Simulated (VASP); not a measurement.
# InP in VASP: notebook, part 2 of 3

VASP 6.6.1.

### 3 Single point, PBE+D3(BJ)

This run uses another cell than the first one.

The input, INCAR:

```
SYSTEM = InP
ALGO     = Normal         ! electronic algorithm
DIPOL    = 0.5 0.5 0.500
EDIFF    = 1E-6           ! SCF threshold, eV
ENCUT    = 400            ! plane-wave cutoff, eV
GGA      = PE             ! functional
GGA_COMPAT= .False.      
IDIPOL   = 3            
ISIF     = 2              ! what is computed and relaxed
ISMEAR   = 0              ! smearing method
IVDW     = 12             ! dispersion correction
LASPH    = .True.         ! aspherical terms in the spheres
LCHARG   = .True.         ! write CHGCAR
LDIPOL   = .True.       
LELF     = .True.         ! ELF
LREAL    = .False.        ! projectors in reciprocal space
LVACPOTAV= .True.       
LVHAR    = .True.       
LWAVE    = .False.        ! write WAVECAR
NBANDS   = 16             ! bands
NELM     = 120            ! most SCF steps
NELMDL   = -8           
PREC     = Accurate       ! precision mode
SIGMA    = 0.02           ! smearing width, eV
```

The input, KPOINTS:

```
k-points
0
Gamma
  9 9 1
  0 0 0
```

The input, POSCAR:

```
InP
1.0
    4.0080000000      0.0000000000      0.0000000000
   -2.0040000000      3.4710298184      0.0000000000
    0.0000000000      0.0000000000     28.0000000000
In P
1 1
Direct
    0.3333333333      0.6666666667      0.5101964286
    0.6666666667      0.3333333333      0.4898035714
```

Potentials or basis: VASP PAW PBE potentials, release 64 (In_d, P).

Run with:

```bash
> cat potpaw_PBE.64/In_d/POTCAR potpaw_PBE.64/P/POTCAR > POTCAR
> mpirun -np 1 vasp_std > vasp.out
```

OUTCAR:

```text
SYSTEM = InP
   EDIFF = 1E-6
   ENCUT = 400
   GGA = PE
   ISIF = 2
   ISMEAR = 0
   IVDW = 12
   LASPH = .True.
   LREAL = .False.
   NELM = 120
   NELMDL = -8
   PREC = Accurate
 IVDW          = 12

 ion  position               nearest neighbor table
   1  0.333  0.667  0.510-   2 2.38   2 2.38   2 2.38
   2  0.667  0.333  0.490-   1 2.38   1 2.38   1 2.38

  LATTYP: Found a hexagonal cell.
 ALAT       =     4.0080000000
 C/A-ratio  =     6.9860279441

  Lattice vectors:

 A1 = (   4.0080000000,   0.0000000000,   0.0000000000)
 A2 = (  -2.0040000000,   3.4710298184,   0.0000000000)
 A3 = (   0.0000000000,   0.0000000000,  28.0000000000)

Analysis of symmetry for initial positions (statically):
=====================================================================
 Subroutine PRICEL returns:
 Original cell was already a primitive cell.

 Routine SETGRP: Setting up the symmetry group for a
 hexagonal supercell.

 Subroutine GETGRP returns: Found  6 space group operations
 (whereof  6 operations were pure point group operations)
 out of a pool of 24 trial point group operations.

The static configuration has the point symmetry C_3v.

Analysis of symmetry for dynamics (positions and initial velocities):
=====================================================================
 Subroutine PRICEL returns:
 Original cell was already a primitive cell.

 Routine SETGRP: Setting up the symmetry group for a
 hexagonal supercell.

 Subroutine GETGRP returns: Found  6 space group operations
 (whereof  6 operations were pure point group operations)
 out of a pool of 24 trial point group operations.

The dynamic configuration has the point symmetry C_3v.

 Subroutine INISYM returns: Found  6 space group operations
 (whereof  6 operations are pure point group operations),
 and found     1 'primitive' translations

----------------------------------------------------------------------------------------

                                     Primitive cell

  volume of cell :     389.5329

  direct lattice vectors                    reciprocal lattice vectors
     4.008000000  0.000000000  0.000000000     0.249500998  0.144049468  0.000000000
    -2.004000000  3.471029818  0.000000000     0.000000000  0.288098937  0.000000000
     0.000000000  0.000000000 28.000000000     0.000000000  0.000000000  0.035714286

  length of vectors
     4.008000000  4.008000000 28.000000000     0.288098937  0.288098937  0.035714286

  position of ions in fractional coordinates (direct lattice)
     0.333333333  0.666666667  0.510196429
     0.666666667  0.333333333  0.489803571

  ion indices of the primitive-cell ions
   primitive index   ion index
                 1           1
                 2           2

----------------------------------------------------------------------------------------

 KPOINTS: k-points

Automatic generation of k-mesh.
 Grid dimensions read from file:
 generate k-points for:    9    9    1

 Generating k-lattice:

  Cartesian coordinates                     Fractional coordinates (reciprocal lattice)
     0.027722333  0.016005496  0.000000000     0.111111111 -0.000000000  0.000000000
     0.000000000  0.032010993  0.000000000     0.000000000  0.111111111  0.000000000
     0.000000000  0.000000000  0.035714286     0.000000000  0.000000000  1.000000000

  Length of vectors
     0.032010993  0.032010993  0.035714286

  Shift w.r.t. Gamma in fractional coordinates (k-lattice)
     0.000000000  0.000000000  0.000000000

 Subroutine IBZKPT returns following result:
 ===========================================

 Found     12 irreducible k-points:

 Following reciprocal coordinates:
            Coordinates               Weight
  0.000000  0.000000  0.000000      1.000000
  0.111111  0.000000  0.000000      6.000000
  0.222222 -0.000000  0.000000      6.000000
  0.333333  0.000000  0.000000      6.000000
  0.444444 -0.000000  0.000000      6.000000
  0.111111  0.111111  0.000000      6.000000
  0.222222  0.111111  0.000000     12.000000
  0.333333  0.111111  0.000000     12.000000
  0.444444  0.111111  0.000000      6.000000
  0.222222  0.222222  0.000000      6.000000
  0.333333  0.222222  0.000000     12.000000
  0.333333  0.333333  0.000000      2.000000
   k-points           NKPTS =     12   k-points in BZ     NKDIM =     12   number of bands    NBANDS=     16
   number of dos      NEDOS =    301   number of ions     NIONS =      2
   total plane-waves  NPLWV = 150528
   dimension x,y,z NGX =    28 NGY =   28 NGZ =  192
   dimension x,y,z NGXF=    56 NGYF=   56 NGZF=  384
   ions per type =               1   1
   NGX,Y,Z   is equivalent  to a cutoff of  11.61, 11.61, 11.40 a.u.
   NGXF,Y,Z  is equivalent  to a cutoff of  23.23, 23.23, 22.80 a.u.
 SYSTEM =  InP
   PREC   = accura    normal or accurate (medium, high low for compatibility)
   ISTART =      0    job   : 0-new  1-cont  2-samecut
   ICHARG =      2    charge: 1-file 2-atom 10-const
   ISPIN  =      1    spin polarized calculation?
   LNONCOLLINEAR =      F non collinear calculations
   LSORBIT =      F    spin-orbit coupling
   LASPH  =      T    aspherical Exc in radial PAW
   ENCUT  =  400.0 eV  29.40 Ry    5.42 a.u.   6.54  6.54 45.66*2*pi/ulx,y,z
   NELM   =    120;   NELMIN=  2; NELMDL= -8     # of ELM steps
   EDIFF  = 0.1E-05   stopping-criterion for ELM
   LREAL  =      F    real-space projection
   EDIFFG = 0.1E-04   stopping-criterion for IOM
   NSW    =      0    number of steps for IOM
   IBRION =     -1    ionic relax: 0-MD 1-quasi-New 2-CG
   NFREE  =      0    steps in history (QN), initial steepest desc. (CG)
   ISIF   =      2    stress and relaxation
   ISYM   =      2    0-nonsym 1-usesym 2-fastsym
   POTIM  = 0.5000    time-step for ionic-motion
   TEBEG  =    0.0;   TEEND  =   0.0 temperature during run
   PSTRESS=    0.0 pullay stress
   NELECT =      18.0000    total number of electrons
   NUPDOWN=      -1.0000    fix difference up-down
   EMIN   =  10.00;   EMAX   =-10.00  energy-range for DOS
   EFERMI =   0.00;   METHOD = LEGACY
   ISMEAR =     0;   SIGMA  =   0.02  broadening in eV -4-tet -1-fermi 0-gaus
   EFERMI_NEDOS =   21; number of points for ismear=-14 and -15
   IALGO  =     38    algorithm
   IMIX   =      4    mixing-type and parameters
     AMIX     =   0.40;   BMIX     =  1.00
     AMIX_MAG =   1.60;   BMIX_MAG =  1.00
  volume/ion in A,a.u.               =     194.77      1314.35
  Fermi-wavevector in a.u.,A,eV,Ry     =   0.587468  1.110154  4.695626  0.345119
  Thomas-Fermi vector in A             =   1.634354
   LORBIT       =      0    0 simple, 1 ext, 2 COOP (PROOUT), +10 PAW based schemes
   GGA     = PE    functional components
   LHFCALC =     F    Hartree Fock is set to
   AEXX    =    0.0000 exact exchange contribution
   IVDW    =    12    specifies the selected vdW correction
   LEPSILON=     F    determine dielectric tensor
   LRPA    =     F    only Hartree local field effects (RPA)
 non-spin polarized calculation
 Gauss-broadening in eV      SIGMA  =   0.02
  energy-cutoff  :      400.00
  volume of cell :      389.53
 maximum number of plane-waves:      7195
 NGX is ok and might be reduce to    28
   NGX = 13   NGY = 13   NGZ = 91

 dipolmoment           0.000000      0.000000      0.000002 electrons x Angstroem

 number of electron      17.9999993 magnetization

 dipolmoment           0.000000      0.000000     -0.095381 electrons x Angstroem

 Free energy of the ion-electron system (eV)
  ---------------------------------------------------
  ext. energy  EPLUGINS =         0.00000000
  ---------------------------------------------------
  free energy    TOTEN  =        -7.35212156 eV

  energy without entropy =       -7.35212156  energy(sigma->0) =       -7.35212156

 E-fermi :  -3.5446     XC(G=0):  -1.6259

 val. band max:       -3.6527669849   @ k =   0.0000   0.0000   0.0000
 cond. band min:      -1.8391054507   @ k =   0.0000   0.0000   0.0000
 fundamental gap:      1.8136615343
 Fermi energy:        -3.5445881022

 k-point     1 :       0.0000    0.0000    0.0000
  band No.  band energies     occupation
      1     -17.8993      2.00000
      2     -17.7578      2.00000
      3     -17.7578      2.00000
      4     -17.5826      2.00000
      5     -17.5826      2.00000
      6     -14.2793      2.00000
[... 205 lines left out ...]
      3     -17.6938      2.00000
      4     -17.5989      2.00000
      5     -17.5672      2.00000
      6     -12.3120      2.00000
[... 8 lines left out ...]
     15       4.1733      0.00000
     16       4.6982      0.00000

------------------------ aborting loop because EDIFF is reached ----------------------------------------

 Edisp (eV)   -0.28876

 E8    (eV) :    -0.1366

  FORCE on cell =-STRESS in cart. coord.  units (eV):
  Direction    XX          YY          ZZ          XY          YZ          ZX
  --------------------------------------------------------------------------------------
  -------------------------------------------------------------------------------------
  Total       3.72718     3.72718     0.16062    -0.00000     0.00000     0.00000
  in kB      15.33016    15.33016     0.66064    -0.00000     0.00000     0.00000
  external pressure =       10.44 kB  Pullay stress =        0.00 kB

 VOLUME and BASIS-vectors are now :
 -----------------------------------------------------------------------------
  energy-cutoff  :      400.00
  volume of cell :      389.53
      direct lattice vectors                 reciprocal lattice vectors
     4.008000000  0.000000000  0.000000000     0.249500998  0.144049468  0.000000000
    -2.004000000  3.471029818  0.000000000     0.000000000  0.288098937  0.000000000
     0.000000000  0.000000000 28.000000000     0.000000000  0.000000000  0.035714286

 POSITION                                       TOTAL-FORCE (eV/Angst)
 -----------------------------------------------------------------------------------
     -0.00000      2.31402     14.28550         0.000000     -0.000000      0.309698
      2.00400      1.15701     13.71450        -0.000000      0.000000     -0.309698
 -----------------------------------------------------------------------------------
    total drift:                                0.000000     -0.000000     -0.000430

  FREE ENERGIE OF THE ION-ELECTRON SYSTEM (eV)
  ---------------------------------------------------
  free  energy   TOTEN  =        -7.6408768863 eV

  energy  without entropy=       -7.6408768863  energy(sigma->0) =       -7.64087689

 vacuum level on the upper side and lower side of the slab         0.641         1.882
```

Wall time 1.9 min (1 thread of Intel Xeon 8481C, shared host); peak memory 0.41 GiB.

What came out:

```
Free energy                : -7.6409 eV
Largest force              : 0.310 eV/Å
Band gap on the k mesh     : 1.81 eV
Dispersion energy per atom : -0.144 eV
```

Forces on the atoms (eV/Å):
```
In   0.000  0.000  0.310
P    0.000  0.000 -0.310
```

Levels at points of the mesh, in eV from the valence-band top:
| k point | band 7 | band 8 | band 9 | band 10 | band 11 | band 12 |
| --- | --- | --- | --- | --- | --- | --- |
| (0.00, 0.00, 0.00) | -2.48 | 0.00 | 0.00 | 1.81 | 3.31 | 4.43 |

Caveat: spin-orbit coupling is left out, which moves the levels of the heavy elements.

(Continued in part 3 of 3.)

The gap in the log of VASP goes by the Fermi energy; the results here count the filled bands.